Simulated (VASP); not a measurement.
# Si32HC32 (a cell with a defect) in VASP: notebook

The runs below take Si32HC32 (a cell with a defect) through single point, with LDA, PBE.

Program: VASP 6.6.1. These are calculated values, not measurements. Logs are shortened: lines on timing, memory, paths and dates and some standing lists are left out, and cuts for length are marked.

## (1) The cell of the first run

The cell holds a defect, 65 atoms: a = 8.714 Å, b = 8.714 Å, c = 8.714 Å, α = 90.00°, β = 90.00°, γ = 90.00°.

## (2) Single point, LDA

INCAR

```
ALGO = Normal
EDIFF = 1E-6
ENCUT = 520
GGA = CA
GGA_COMPAT = F
ISIF = 2
ISMEAR = -1
ISYM = 0
LASPH = T
LCHARG = T
LELF = T
LREAL = Auto
LVHAR = T
LWAVE = F
NBANDS = 166
NELECT = 256.0
NELM = 120
PREC = Accurate
SIGMA = 0.05
```

KPOINTS

```
Automatic mesh
0
Gamma
  1 1 1
  0.25 0.25 0.25
```

POSCAR

```
Si32HC32
1.0
    8.7137060000      0.0000000000      0.0000000000
    0.0000000000      8.7137060000      0.0000000000
    0.0000000000      0.0000000000      8.7137060000
Si C H
32 32 1
Direct
    0.9987840000      0.9990230000      0.9987560000
    0.9996990000      0.9999530000      0.4980770000
    0.9995220000      0.4984520000      0.9992580000
    0.9993600000      0.4985750000      0.4988590000
    0.4982030000      0.9997820000      0.9992650000
    0.4983810000      0.9995620000      0.4988590000
    0.4983280000      0.4985380000      0.9994780000
    0.4978640000      0.4982060000      0.4962030000
    0.2486570000      0.2488950000      0.9990860000
    0.2493830000      0.2496070000      0.4984910000
    0.2475100000      0.7493550000      0.9996140000
    0.2478120000      0.7492440000      0.4984860000
    0.7491140000      0.2477680000      0.9995970000
    0.7490050000      0.2480820000      0.4985090000
    0.7484430000      0.7486740000      0.9993940000
    0.7539560000      0.7540850000      0.4860830000
    0.2487040000      0.9994340000      0.2486660000
    0.2478490000      0.9997450000      0.7491790000
    0.2490060000      0.4987070000      0.2491130000
    0.2477860000      0.4987570000      0.7489370000
    0.7492910000      0.0000910000      0.2474720000
    0.7482180000      0.0000850000      0.7484370000
    0.7489310000      0.4984000000      0.2470640000
    0.7523330000      0.4896290000      0.7536750000
    0.9991890000      0.2489360000      0.2486560000
    0.9995030000      0.2480890000      0.7491710000
    0.9998560000      0.7495230000      0.2474600000
    0.9998140000      0.7484510000      0.7484420000
    0.4984730000      0.2492590000      0.2491390000
    0.4985450000      0.2480600000      0.7489430000
    0.4981660000      0.7491740000      0.2470660000
    0.4892200000      0.7525500000      0.7537650000
    0.1239300000      0.1241570000      0.1239100000
    0.1245370000      0.1247620000      0.6239160000
    0.1243340000      0.6240070000      0.1244280000
    0.1239610000      0.6239490000      0.6236250000
    0.6237710000      0.1245740000      0.1244410000
    0.6237100000      0.1242070000      0.6236250000
    0.6237020000      0.6239510000      0.1236760000
    0.6273350000      0.6274800000      0.6295720000
    0.3739560000      0.3741840000      0.1244150000
    0.3760540000      0.3763080000      0.6245990000
    0.3735330000      0.8744820000      0.1236430000
    0.3725460000      0.8747780000      0.6234720000
    0.8742370000      0.3737650000      0.1236480000
    0.8745690000      0.3727750000      0.6234810000
    0.8738390000      0.8740800000      0.1235500000
    0.8732360000      0.8734750000      0.6227180000
    0.3741390000      0.1244070000      0.3742140000
    0.3736540000      0.1242660000      0.8739380000
    0.3752630000      0.6252710000      0.3749400000
    0.3719410000      0.6232570000      0.8753260000
    0.8740690000      0.1241870000      0.3736880000
    0.8738490000      0.1236710000      0.8737580000
    0.8750310000      0.6229320000      0.3718740000
    0.8736320000      0.6234000000      0.8735700000
    0.1241910000      0.3743590000      0.3741920000
    0.1240050000      0.3738750000      0.8739530000
    0.1239220000      0.8743270000      0.3736870000
    0.1234430000      0.8740810000      0.8737550000
    0.6250100000      0.3755650000      0.3749810000
    0.6230770000      0.3722170000      0.8752960000
    0.6227390000      0.8752050000      0.3719110000
    0.6231410000      0.8738460000      0.8735480000
    0.7086090000      0.7101370000      0.6901230000
```

Potentials or basis: VASP PAW LDA potentials, release 64 (Si, C, H).

Run with:

```
> cat potpaw_LDA.64/Si/POTCAR potpaw_LDA.64/C/POTCAR potpaw_LDA.64/H/POTCAR > POTCAR
> mpirun -np 1 vasp_std > vasp.out
```

OUTCAR:

```text
EDIFF = 1E-6
   ENCUT = 520
   GGA = CA
   ISIF = 2
   ISMEAR = -1
   ISYM = 0
   LASPH = T
   LREAL = Auto
   NELECT = 256.0
   NELM = 120
   PREC = Accurate

 ion  position               nearest neighbor table
   1  0.999  0.999  0.999-  54 1.88  60 1.88  47 1.88  33 1.89  27 3.07  21 3.07  11 3.07  13 3.07
                            18 3.07  26 3.07   9 3.08  25 3.08  17 3.08  15 3.09  22 3.09  28 3.09
   2  1.000  1.000  0.498-  59 1.88  53 1.88  34 1.89  48 1.90  16 3.03  25 3.07  17 3.07  12 3.07
                            14 3.07  26 3.08  18 3.08  10 3.08  21 3.09  27 3.09  22 3.09  28 3.09
   3  1.000  0.498  0.999-  45 1.88  58 1.88  35 1.89  56 1.89  24 3.04  23 3.07  20 3.07   9 3.07
                            11 3.07  25 3.07  27 3.08  19 3.08  26 3.08  28 3.09  13 3.09  15 3.09
   4  0.999  0.499  0.499-  57 1.88  36 1.89  46 1.89  55 1.89  20 3.07  10 3.07  12 3.08  19 3.08
                            28 3.08  25 3.08  26 3.09  14 3.09  16 3.09  24 3.09  23 3.09  27 3.10
   5  0.498  1.000  0.999-  43 1.88  50 1.88  37 1.89  64 1.89  32 3.04  31 3.07  30 3.07   9 3.07
                            17 3.07  13 3.07  21 3.08  29 3.08  18 3.08  22 3.09  11 3.09  15 3.09
   6  0.498  1.000  0.499-  49 1.88  38 1.89  44 1.89  63 1.89  30 3.07  10 3.07  14 3.08  22 3.08
                            29 3.08  17 3.08  18 3.09  12 3.09  16 3.09  32 3.09  31 3.09  21 3.09
   7  0.498  0.499  0.999-  41 1.88  39 1.89  62 1.89  52 1.89  23 3.07  31 3.07  29 3.07  19 3.07
                             9 3.08  32 3.08  24 3.08  15 3.08  30 3.09  20 3.09  13 3.09  11 3.09
   8  0.498  0.498  0.496-  51 1.87  61 1.87  42 1.87  40 1.97  19 3.06  29 3.06  10 3.06  31 3.08
                            23 3.08  12 3.09  14 3.09  20 3.10  30 3.10
   9  0.249  0.249  0.999-  33 1.88  58 1.89  50 1.89  41 1.89   5 3.07   3 3.07  25 3.07  17 3.07
                            18 3.07  26 3.08   7 3.08   1 3.08  19 3.08  29 3.08  20 3.08  30 3.08
  10  0.249  0.250  0.498-  49 1.88  57 1.88  34 1.89  42 1.91   8 3.06  29 3.07  19 3.07   4 3.07
                             6 3.07   2 3.08  20 3.08  30 3.08  17 3.08  25 3.08  18 3.08  26 3.08
  11  0.248  0.749  1.000-  35 1.88  60 1.88  52 1.89  43 1.89  32 3.00  27 3.05  31 3.07   1 3.07
                            28 3.07   3 3.07  17 3.08  19 3.08  18 3.09   5 3.09  20 3.09   7 3.09
  12  0.248  0.749  0.498-  59 1.88  36 1.88  51 1.89  44 1.89  32 3.06  28 3.07   2 3.07  27 3.07
                             4 3.08  19 3.08  17 3.08   6 3.09  20 3.09   8 3.09  18 3.09  31 3.09
  13  0.749  0.248  1.000-  37 1.88  54 1.88  62 1.89  45 1.89  24 3.01  21 3.05  23 3.07   1 3.07
                            22 3.07   5 3.07  25 3.08  29 3.08  26 3.09   3 3.09  30 3.09   7 3.09
  14  0.749  0.248  0.499-  53 1.88  38 1.88  61 1.89  46 1.89  24 3.06  22 3.07   2 3.07  21 3.07
                             6 3.08  29 3.08  25 3.08   4 3.09  30 3.09  26 3.09   8 3.09  23 3.09
  15  0.748  0.749  0.999-  39 1.88  47 1.89  56 1.89  64 1.89  23 3.07  31 3.07  27 3.08  21 3.08
                             7 3.08   1 3.09   3 3.09   5 3.09  28 3.10  22 3.10  24 3.11  32 3.11
  16  0.754  0.754  0.486-  55 1.85  63 1.85  65 1.86  48 1.89  40 2.00  27 2.99  21 2.99   2 3.03
                            23 3.05  31 3.05   4 3.09   6 3.09  28 3.13  22 3.13
  17  0.249  0.999  0.249-  33 1.88  43 1.89  59 1.89  49 1.89   2 3.07  27 3.07   5 3.07  25 3.07
                             9 3.07  11 3.08  29 3.08  31 3.08   1 3.08   6 3.08  10 3.08  12 3.08
  18  0.248  1.000  0.749-  34 1.88  60 1.88  50 1.89  44 1.89  32 3.01  26 3.06   1 3.07  30 3.07
                             9 3.07   2 3.08  28 3.08   5 3.08  10 3.08  11 3.09   6 3.09  12 3.09
[... 291 lines left out ...]
   AEXX    =    0.0000 exact exchange contribution
   IVDW    =     0    specifies the selected vdW correction
   LEPSILON=     F    determine dielectric tensor
   LRPA    =     F    only Hartree local field effects (RPA)
 non-spin polarized calculation
  energy-cutoff  :      520.00
  volume of cell :      661.62
 maximum number of plane-waves:     17779
 NGX is ok and might be reduce to    70

 number of electron     255.9999979 magnetization

 Free energy of the ion-electron system (eV)
  ---------------------------------------------------
  ext. energy  EPLUGINS =         0.00000000
  ---------------------------------------------------
  free energy    TOTEN  =      -543.36994313 eV

  energy without entropy =     -543.36994313  energy(sigma->0) =     -543.36994313

 E-fermi :   9.0537     XC(G=0): -11.5598

 val. band max:        7.8801721167   @ k =   0.2500  -0.2500   0.2500
 cond. band min:      10.1581405073   @ k =   0.2500   0.2500   0.2500
 fundamental gap:      2.2779683905
 Fermi energy:         9.0536947172

 k-point     1 :       0.2500    0.2500    0.2500
  band No.  band energies     occupation
      1      -7.1506      2.00000
      2      -6.4875      2.00000
      3      -6.1216      2.00000
      4      -6.1131      2.00000
      5      -5.6050      2.00000
      6      -5.3515      2.00000
[... 561 lines left out ...]
    139      12.3703      0.00000
    140      12.3762      0.00000
 [bands above 140 left out]

------------------------ aborting loop because EDIFF is reached ----------------------------------------

  FORCE on cell =-STRESS in cart. coord.  units (eV):
  Direction    XX          YY          ZZ          XY          YZ          ZX
  --------------------------------------------------------------------------------------
  -------------------------------------------------------------------------------------
  Total      -25.1694013    -25.2155087    -24.3469956     -2.4485287     -2.3911039     -2.3951431
  in kB      -60.9501474    -61.0618008    -58.9586121     -5.9293497     -5.7902901     -5.8000715
  external PRESSURE =     -60.3235201 kB  Pullay stress =       0.0000000 kB

 VOLUME and BASIS-vectors are now :
 -----------------------------------------------------------------------------
  energy-cutoff  :      520.00
  volume of cell :      661.62
      direct lattice vectors                 reciprocal lattice vectors
     8.713706000  0.000000000  0.000000000     0.114761733  0.000000000  0.000000000
     0.000000000  8.713706000  0.000000000     0.000000000  0.114761733  0.000000000
     0.000000000  0.000000000  8.713706000     0.000000000  0.000000000  0.114761733

 POSITION                                       TOTAL-FORCE (eV/Angst)
 -----------------------------------------------------------------------------------
      8.70311      8.70519      8.70287         0.035277      0.033120      0.029597
      8.71108      8.71330      4.34010         0.028512      0.028018      0.044822
      8.70954      4.34336      8.70724         0.032595      0.040697      0.033274
      8.70813      4.34444      4.34691         0.038684      0.035758      0.031481
      4.34119      8.71181      8.70730         0.042382      0.032439      0.032071
      4.34275      8.70989      4.34691         0.034843      0.040490      0.032545
[... 57 lines left out ...]
      5.42987      7.61444      7.61184        -0.068865     -0.034179     -0.027502
      6.17461      6.18793      6.01353        -0.120075     -0.123405     -0.036743
 -----------------------------------------------------------------------------------
    total drift:                                0.037287      0.026691      0.050183

  FREE ENERGIE OF THE ION-ELECTRON SYSTEM (eV)
  ---------------------------------------------------
  free  energy   TOTEN  =      -543.3699431319 eV

  energy  without entropy=     -543.3699431313  energy(sigma->0) =     -543.36994313
```

Wall time 21 min (1 thread of Oxide Virtual Turin-like, shared host); peak memory 0.65 GiB.

What came out:

* Free energy: -543.3699 eV
* Largest force: 0.176 eV/Å

Forces in eV/Å, atoms in the order of the input:
```
Si   0.035  0.033  0.030
Si   0.029  0.028  0.045
Si   0.033  0.041  0.033
Si   0.039  0.036  0.031
Si   0.042  0.032  0.032
Si   0.035  0.040  0.033
Si   0.038  0.038  0.043
Si   0.022  0.021  0.038
Si   0.033  0.033  0.031
Si   0.039  0.040  0.038
Si   0.034  0.048  0.039
Si   0.035  0.040  0.040
Si   0.048  0.033  0.039
Si   0.039  0.036  0.038
Si   0.025  0.026  0.035
Si   0.077  0.077 -0.050
Si   0.033  0.035  0.028
Si   0.028  0.041  0.039
Si   0.037  0.028  0.035
Si   0.040  0.034  0.040
Si   0.033  0.034  0.029
Si   0.027  0.038  0.022
Si   0.046  0.036  0.037
Si   0.068 -0.006  0.066
Si   0.035  0.033  0.028
Si   0.040  0.026  0.039
Si   0.036  0.034  0.027
Si   0.038  0.028  0.022
Si   0.028  0.036  0.036
Si   0.034  0.040  0.038
Si   0.035  0.046  0.037
Si  -0.008  0.069  0.065
C   -0.028 -0.030 -0.025
C   -0.024 -0.027 -0.034
C   -0.023 -0.027 -0.026
C   -0.034 -0.028 -0.024
C   -0.026 -0.025 -0.027
C   -0.028 -0.038 -0.028
C   -0.028 -0.034 -0.031
C    0.060  0.061  0.022
C   -0.036 -0.034 -0.027
C   -0.042 -0.040 -0.037
C   -0.046 -0.044 -0.033
C   -0.038 -0.039 -0.025
C   -0.043 -0.044 -0.034
C   -0.041 -0.037 -0.025
C   -0.040 -0.040 -0.040
C   -0.021 -0.021 -0.069
C   -0.037 -0.026 -0.037
C   -0.044 -0.040 -0.041
C   -0.028 -0.034 -0.031
C   -0.032 -0.031 -0.038
C   -0.041 -0.032 -0.044
C   -0.040 -0.042 -0.041
C   -0.037 -0.022 -0.033
C   -0.037 -0.066 -0.026
C   -0.026 -0.036 -0.036
C   -0.041 -0.041 -0.042
C   -0.032 -0.045 -0.043
C   -0.043 -0.038 -0.041
C   -0.036 -0.026 -0.028
C   -0.031 -0.034 -0.039
C   -0.021 -0.038 -0.034
C   -0.069 -0.034 -0.028
H   -0.120 -0.123 -0.037
```

Caveat: the cell carries a net charge on a neutralising background, which shifts energy and pressure; the cell is charged against a uniform background, so pressure and absolute levels hang on convention.

## (3) Single point, PBE

INCAR

```
SYSTEM = Si32HC32
  ALGO = Normal
  EDIFF = 1E-6
  ENCUT = 520
  GGA = PE
  GGA_COMPAT = .False.
  ISIF = 2
  ISMEAR = -1
  ISYM = 0
  LASPH = .True.
  LCHARG = .False.
  LREAL = Auto
  LWAVE = .False.
  NBANDS = 166
  NELECT = 256.0
  NELM = 120
  PREC = Accurate
  SIGMA = 0.05
```

KPOINTS is that of step 2.

POSCAR is that of step 2.

Potentials or basis: VASP PAW PBE potentials, release 64 (Si, C, H).

Run with:

```
> cat potpaw_PBE.64/Si/POTCAR potpaw_PBE.64/C/POTCAR potpaw_PBE.64/H/POTCAR > POTCAR
> mpirun -np 1 vasp_std > vasp.out
```

Run time: 28 min. Hardware: 1 thread of Oxide Virtual Turin-like, shared host; peak memory 0.79 GiB.

It converged, with:

```
Free energy   : -492.4373 eV
Largest force : 0.384 eV/Å
```

Forces in eV/Å, atoms in the order of the input:
```
Si   0.036  0.033  0.030
Si   0.024  0.023  0.052
Si   0.029  0.046  0.030
Si   0.035  0.040  0.036
Si   0.048  0.029  0.028
Si   0.039  0.037  0.037
Si   0.042  0.042  0.040
Si   0.022  0.022  0.025
Si   0.034  0.033  0.032
Si   0.041  0.042  0.039
Si   0.035  0.053  0.037
Si   0.033  0.041  0.043
Si   0.053  0.033  0.038
Si   0.039  0.033  0.041
Si   0.027  0.028  0.027
Si   0.075  0.075 -0.028
Si   0.033  0.035  0.029
Si   0.029  0.039  0.042
Si   0.040  0.029  0.038
Si   0.037  0.037  0.039
Si   0.039  0.032  0.032
Si   0.030  0.028  0.021
Si   0.045  0.041  0.035
Si   0.071 -0.002  0.068
Si   0.036  0.033  0.029
Si   0.038  0.028  0.043
Si   0.033  0.040  0.030
Si   0.028  0.031  0.022
Si   0.029  0.039  0.039
Si   0.037  0.037  0.038
Si   0.040  0.046  0.036
Si  -0.003  0.071  0.067
C   -0.029 -0.031 -0.026
C   -0.020 -0.023 -0.038
C   -0.021 -0.032 -0.024
C   -0.032 -0.031 -0.028
C   -0.031 -0.023 -0.024
C   -0.031 -0.035 -0.032
C   -0.030 -0.037 -0.029
C    0.158  0.160  0.111
C   -0.038 -0.036 -0.028
C   -0.036 -0.034 -0.030
C   -0.048 -0.044 -0.032
C   -0.039 -0.033 -0.042
C   -0.043 -0.046 -0.032
C   -0.035 -0.038 -0.042
C   -0.041 -0.040 -0.042
C    0.002  0.002 -0.072
C   -0.038 -0.027 -0.039
C   -0.046 -0.038 -0.042
C   -0.027 -0.027 -0.027
C   -0.036 -0.049 -0.030
C   -0.042 -0.030 -0.046
C   -0.039 -0.043 -0.041
C   -0.027 -0.046 -0.036
C   -0.024 -0.068 -0.012
C   -0.028 -0.037 -0.038
C   -0.039 -0.044 -0.042
C   -0.029 -0.046 -0.045
C   -0.044 -0.038 -0.042
C   -0.030 -0.025 -0.024
C   -0.049 -0.037 -0.032
C   -0.046 -0.027 -0.037
C   -0.071 -0.021 -0.013
H   -0.246 -0.250 -0.157
```

Levels at points of the mesh, in eV from the Fermi level:
| k point | band 124 | band 125 | band 126 | band 127 | band 128 | band 129 | band 130 | band 131 | band 132 | band 133 |
| --- | --- | --- | --- | --- | --- | --- | --- | --- | --- | --- |
| (0.25, 0.25, 0.25) | -1.58 | -1.58 | -1.56 | -1.20 | -1.19 | 1.14 | 1.31 | 1.31 | 2.50 | 2.59 |

Caveat: the cell carries a net charge on a neutralising background, which shifts energy and pressure; the cell is charged against a uniform background, so pressure and absolute levels hang on convention.
